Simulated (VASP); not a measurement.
Wanted: the native input for a VASP 6.6.1 run.

| Quantity | Value |
| --- | --- |
| Task | relaxation of cell and atoms |
| Functional | PBE |
| Potentials or basis | VASP PAW PBE potentials, release 64 (Sm_3, Ta_pv, Cl), 4f in core |
| Cutoff | 500 eV |
| k mesh | 4 × 4 × 4 |
| Occupations | gaussian, width 0.2 eV |
| Spin | no spin polarisation |
| Dipole correction | no |
| Further INCAR settings | ALGO = Normal; EDIFF = 1e-07; IBRION = 2; EDIFFG = -0.08; NSW = 36; ISIF = 3 |

The structure of SmTa3Cl2 lies in POSCAR:

```
SmTa3Cl2
1.0
    2.8983877900      1.6733849700      4.6310620700
   -2.8983877900      1.6733849700      4.6310620700
    0.0000000000     -3.3467699400      4.6310620700
Sm Ta Cl
1 3 2
Direct
    0.0000000000      0.0000000000      0.0000000000
    0.0000000000      0.5000000000      0.0000000000
    0.5000000000      0.0000000000      0.0000000000
    0.0000000000      0.0000000000      0.5000000000
    0.6245333000      0.6245333000      0.6245333000
    0.3754667000      0.3754667000      0.3754667000
```

The cell was generated, and may not be a known phase.

These files were run (other wordings do the same):

INCAR

```
  PREC = Accurate
  ENCUT = 500
  EDIFF = 1E-7
  ISMEAR = 0
  SIGMA = 0.2
  LREAL = False
  LASPH = True
  NELM = 200
  ALGO = Normal
  ISIF = 3
  LWAVE = False
  LCHARG = False
  GGA = PE
  IBRION = 2
  NSW = 36
  EDIFFG = -0.08
  GGA_COMPAT = False
  NELMIN = 4
  LMAXMIX = 6
```

KPOINTS

```
Automatic mesh
0
Gamma
  4 4 4
```

Potentials or basis: VASP PAW PBE potentials, release 64 (Sm_3, Ta_pv, Cl), 4f in core.

Run with:

```sh
$ cat potpaw_PBE.64/Sm_3/POTCAR potpaw_PBE.64/Ta_pv/POTCAR potpaw_PBE.64/Cl/POTCAR > POTCAR
$ mpirun -np 1 vasp_std > vasp.out
```

Results of the run:

The relaxed volume is 24.45 Å³/atom and the relaxed cell is a = 6.494 Å, b = 6.494 Å, c = 6.494 Å, α = 49.75°, β = 49.75°, γ = 49.75°. The space group after relaxing (to 0.1 Å) is R-3m (No. 166) and the energy gained by relaxing is 717.2 meV/atom. The ionic steps are 19 and the pressure after relaxing is 0.0 GPa. The largest force after relaxing is 0.071 eV/Å and the band gap on the k mesh is zero (bands 29 and 30 overlap by 0.93 eV).

Caveat: spin-orbit coupling is left out, which moves the levels of the heavy elements; the 4f electrons are frozen in the core, so they carry no moment and show no levels; the run has no spin polarisation; the relaxation stopped at a loose force limit of 0.08 eV/Å, so its end isn't a converged minimum.

Run time: 14 min on 1 thread of Intel(R) Xeon(R) Platinum 8559C (Emerald Rapids), with other jobs on the host, peak memory 0.31 GiB.
